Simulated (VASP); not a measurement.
# TePb in VASP: settings compared, part 2 of 2

VASP 6.6.1.

## (3) Single point, PBEsol

This run uses another cell than the first one.

Input file INCAR:

```
PREC = Accurate ; ENCUT = 400
EDIFF = 1E-6 ; ISMEAR = -1
SIGMA = 0.02 ; LREAL = False
LASPH = True ; NELM = 120
ALGO = Normal ; ISIF = 2
LWAVE = False ; LCHARG = True
LDIPOL = True ; IDIPOL = 3
DIPOL = 0.5 0.5 0.302 ; GGA = PS
LELF = True ; LVHAR = True
LVACPOTAV = True ; NBANDS = 17
GGA_COMPAT = False ; NELMDL = -8
```

Input file KPOINTS:

```
regular mesh
0
Gamma
  6 6 1
```

Input file POSCAR:

```
TePb
1.0
    4.2226964799      0.0000000000      0.0000000000
   -2.1113482399      3.6569624241      0.0000000000
    0.0000000000      0.0000000000     27.1581898913
Pb Te
1 1
Direct
    0.3333333333      0.6666666667      0.2707292630
    0.6666666667      0.3333333333      0.3331401431
```

Potentials or basis: VASP PAW PBE potentials, release 64 (Pb_d, Te).

Run with:

```sh
> cat potpaw_PBE.64/Pb_d/POTCAR potpaw_PBE.64/Te/POTCAR > POTCAR
> mpirun -np 1 vasp_std > vasp.out
```

OUTCAR:

```text
PREC = Accurate
   ENCUT = 400
   EDIFF = 1E-6
   ISMEAR = -1
   LREAL = False
   LASPH = True
   NELM = 120
   ISIF = 2
   GGA = PS
   NELMDL = -8

 ion  position               nearest neighbor table
   1  0.333  0.667  0.271-   2 2.97   2 2.97   2 2.97
   2  0.667  0.333  0.333-   1 2.97   1 2.97   1 2.97

  LATTYP: Found a hexagonal cell.
 ALAT       =     4.2226964799
 C/A-ratio  =     6.4314804582

  Lattice vectors:

 A1 = (   4.2226964799,   0.0000000000,   0.0000000000)
 A2 = (  -2.1113482399,   3.6569624241,   0.0000000000)
 A3 = (   0.0000000000,   0.0000000000,  27.1581898913)

Analysis of symmetry for initial positions (statically):
=====================================================================
 Subroutine PRICEL returns:
 Original cell was already a primitive cell.

 Routine SETGRP: Setting up the symmetry group for a
 hexagonal supercell.

 Subroutine GETGRP returns: Found  6 space group operations
 (whereof  6 operations were pure point group operations)
 out of a pool of 24 trial point group operations.

The static configuration has the point symmetry C_3v.

Analysis of symmetry for dynamics (positions and initial velocities):
=====================================================================
 Subroutine PRICEL returns:
 Original cell was already a primitive cell.

 Routine SETGRP: Setting up the symmetry group for a
 hexagonal supercell.

 Subroutine GETGRP returns: Found  6 space group operations
 (whereof  6 operations were pure point group operations)
 out of a pool of 24 trial point group operations.

The dynamic configuration has the point symmetry C_3v.

 Subroutine INISYM returns: Found  6 space group operations
 (whereof  6 operations are pure point group operations),
 and found     1 'primitive' translations

[... 97 lines left out ...]
  volume/ion in A,a.u.               =     209.69      1415.07
  Fermi-wavevector in a.u.,A,eV,Ry     =   0.593674  1.121881  4.795352  0.352448
  Thomas-Fermi vector in A             =   1.642963
   LORBIT       =      0    0 simple, 1 ext, 2 COOP (PROOUT), +10 PAW based schemes
   GGA     = PS    functional components
   LHFCALC =     F    Hartree Fock is set to
   AEXX    =    0.0000 exact exchange contribution
   IVDW    =     0    specifies the selected vdW correction
   LEPSILON=     F    determine dielectric tensor
   LRPA    =     F    only Hartree local field effects (RPA)
 non-spin polarized calculation
  energy-cutoff  :      400.00
  volume of cell :      419.38
 maximum number of plane-waves:      7654
 NGX is ok and might be reduce to    28
   NGX = 13   NGY = 13   NGZ = 89

 dipolmoment           0.000000      0.000000     -0.000003 electrons x Angstroem

 number of electron      20.0000001 magnetization

 dipolmoment           0.000000      0.000000      0.104255 electrons x Angstroem

 Free energy of the ion-electron system (eV)
  ---------------------------------------------------
  ext. energy  EPLUGINS =         0.00000000
  ---------------------------------------------------
  free energy    TOTEN  =        -7.67131844 eV

  energy without entropy =       -7.67131844  energy(sigma->0) =       -7.67131844

 E-fermi :  -2.8687     XC(G=0):  -2.0003

 val. band max:       -3.3217582660   @ k =   0.0000   0.0000   0.0000
 cond. band min:      -1.6590962074   @ k =   0.0000   0.0000   0.0000
 fundamental gap:      1.6626620585
 Fermi energy:        -2.8687129947

 k-point     1 :       0.0000    0.0000    0.0000
  band No.  band energies     occupation
      1     -19.5408      2.00000
      2     -19.5408      2.00000
      3     -19.4809      2.00000
      4     -19.4776      2.00000
      5     -19.4776      2.00000
      6     -14.7497      2.00000
[... 117 lines left out ...]
      4     -19.4833      2.00000
      5     -19.4488      2.00000
      6     -13.0722      2.00000
[... 9 lines left out ...]
     16       4.1715      0.00000
     17       4.4901      0.00000

------------------------ aborting loop because EDIFF is reached ----------------------------------------

  FORCE on cell =-STRESS in cart. coord.  units (eV):
  Direction    XX          YY          ZZ          XY          YZ          ZX
  --------------------------------------------------------------------------------------
  -------------------------------------------------------------------------------------
  Total       -0.0051024     -0.0051024      0.0227388     -0.0000000      0.0000000     -0.0000000
  in kB       -0.0194929     -0.0194929      0.0868694     -0.0000000      0.0000000     -0.0000000
  external PRESSURE =       0.0159612 kB  Pullay stress =       0.0000000 kB

 VOLUME and BASIS-vectors are now :
 -----------------------------------------------------------------------------
  energy-cutoff  :      400.00
  volume of cell :      419.38
      direct lattice vectors                 reciprocal lattice vectors
     4.222696480  0.000000000  0.000000000     0.236815505  0.136725496  0.000000000
    -2.111348240  3.656962424  0.000000000     0.000000000  0.273450991  0.000000000
     0.000000000  0.000000000 27.158189891     0.000000000  0.000000000  0.036821305

 POSITION                                       TOTAL-FORCE (eV/Angst)
 -----------------------------------------------------------------------------------
     -0.00000      2.43797      7.35252         0.000000     -0.000000     -0.022789
      2.11135      1.21899      9.04748        -0.000000      0.000000      0.022789
 -----------------------------------------------------------------------------------
    total drift:                                0.000001     -0.000000      0.000055

  FREE ENERGIE OF THE ION-ELECTRON SYSTEM (eV)
  ---------------------------------------------------
  free  energy   TOTEN  =        -7.6713184374 eV

  energy  without entropy=       -7.6713184374  energy(sigma->0) =       -7.67131844

 vacuum level on the upper side and lower side of the slab         2.237         1.014
```

Run time: 54 s. Hardware: 1 thread of Intel Xeon 8481C, shared host; peak memory 0.35 GiB.

Results:

```yaml
Free_energy: -7.6713 eV
Largest_force: 0.023 eV/Å
Band_gap_on_the_k_mesh: 1.66 eV
```

Forces in eV/Å, atoms in the order of the input:
```
Pb   0.000  0.000 -0.023
Te   0.000  0.000  0.023
```

Caveat: the PAW data sets were made with another functional, which shifts forces and pressure a little; spin-orbit coupling is left out, which moves the levels of the heavy elements.

## (4) Single point, LDA

Input file INCAR:

```
PREC = Accurate ; ENCUT = 400
EDIFF = 1E-6 ; ISMEAR = 0
SIGMA = 0.01 ; LREAL = F
LASPH = T ; NELM = 120
ALGO = Normal ; ISIF = 2
LWAVE = F ; LCHARG = T
LDIPOL = T ; IDIPOL = 3
DIPOL = 0.5 0.5 0.302 ; GGA = CA
LELF = T ; LVHAR = T
LVACPOTAV = T ; NBANDS = 17
GGA_COMPAT = F ; NELMDL = -8
```

Input file KPOINTS:

```
Automatic mesh
0
Gamma
  12 12 1
```

Input file POSCAR:

```
TePb
1.0
    4.2877691063      0.0000000000      0.0000000000
   -2.1438845531      3.7133169716      0.0000000000
    0.0000000000      0.0000000000     27.1581898913
Pb Te
1 1
Direct
    0.3333333333      0.6666666667      0.2710474224
    0.6666666667      0.3333333333      0.3328219837
```

Potentials or basis: VASP PAW LDA potentials, release 64 (Pb_d, Te).

Run with:

```sh
> cat potpaw_LDA.64/Pb_d/POTCAR potpaw_LDA.64/Te/POTCAR > POTCAR
> mpirun -np 1 vasp_std > vasp.out
```

Wall time 2.2 min (1 thread of Intel Xeon 8481C, shared host); peak memory 0.34 GiB.

The run converged. Its results:

- Free energy: -8.0514 eV
- Largest force: 0.241 eV/Å
- Band gap on the k mesh: 1.58 eV

Forces in eV/Å, atoms in the order of the input:
```
Pb   0.000  0.000  0.241
Te   0.000  0.000 -0.241
```

Levels at points of the mesh, in eV from the valence-band top:
```tsv
k point	band 8	band 9	band 10	band 11	band 12	band 13
(0.00, 0.00, 0.00)	-0.30	0.00	0.00	1.58	3.69	3.69
(0.50, 0.00, 0.00)	-2.41	-1.12	-1.06	2.05	3.07	4.08
```

Caveat: spin-orbit coupling is left out, which moves the levels of the heavy elements.

## (5) The runs side by side

| level | potentials or basis | cell | k mesh | cutoff (eV) | smearing | gap on the mesh (eV) | largest force (eV/Å) |
| --- | --- | --- | --- | --- | --- | --- | --- |
| r2SCAN | VASP PAW PBE potentials, release 64 (Pb_d, Te) | a = 4.288, b = 4.288, c = 27.158 Å, angles 90.0, 90.0, 120.0°, 2 atoms, atomic positions A | 6 × 6 × 1 | 440 | fermi-dirac 0.02 eV | 2.03 | 0.02 |
| PBEsol | VASP PAW PBE potentials, release 64 (Pb_d, Te) | a = 4.223, b = 4.223, c = 27.158 Å, angles 90.0, 90.0, 120.0°, 2 atoms, atomic positions B | 6 × 6 × 1 | 400 | fermi-dirac 0.02 eV | 1.66 | 0.02 |
| LDA | VASP PAW LDA potentials, release 64 (Pb_d, Te) | a = 4.288, b = 4.288, c = 27.158 Å, angles 90.0, 90.0, 120.0°, 2 atoms, atomic positions A | 12 × 12 × 1 | 400 | gaussian 0.01 eV | 1.58 | 0.24 |

Alike in all rows: task single point; no spin polarisation.

Caveats: spin-orbit coupling is left out, which moves the levels of the heavy elements; the PAW data sets were made with another functional, which shifts forces and pressure a little (at least some runs).

Total energies depend on the potentials used, so only differences within one code and one set of settings carry meaning.
